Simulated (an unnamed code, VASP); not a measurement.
**BiN: VASP beside the unnamed code**

```
Bi N
1.0
     3.48895    0.00000    0.00000
    -1.74447    3.02152    0.00000
     0.00000    0.00000    3.26803
Bi N
1 1
Direct
  0.00000 0.00000 0.50000
  0.66667 0.33333 0.00000
```

Change from the starting cell: species swapped into the AgPt type (P-6m2, No. 187).

Alike in both runs: functional PBE; k mesh 18 × 18 × 16; occupations gaussian, width 0.1 eV; no spin polarisation.

The unnamed code relaxed the structure, and its values are those at the end. VASP's run is a single point on that final structure, the one shown.

```csv
,VASP,unnamed code
version,VASP 6.6.1,unnamed code
potentials or method,"VASP PAW PBE potentials, release 64 (Bi_d, N)","scalar-relativistic, plane waves, PAW"
plane-wave cutoff (eV),520,420
valence electrons in the cell,20,20
```

```tsv
	VASP	unnamed code	unnamed code less VASP
gap on the k mesh at the Fermi level (eV)	none	none	-
pressure (GPa)	0.0	0.0	+0.02
```

A gap of «none» marks a metal or a gap that the smearing closes. The functional is the same, so the differences come from potentials, cutoffs and numerics.

Neither program's run includes spin-orbit coupling.

Run times:

- unnamed code: 112 s of wall time on 1 thread of an Arm Neoverse V2, started by `dft run input.yaml --threads 1 --pin off --max-ram 2048MiB --backend cpu --events-out ev --progress --plain --runs-dir out`.

Each time is that of a single run on a shared host, so it is rough. The unnamed code's time covers its whole relaxation, of 6 steps. The unnamed code was a development build.
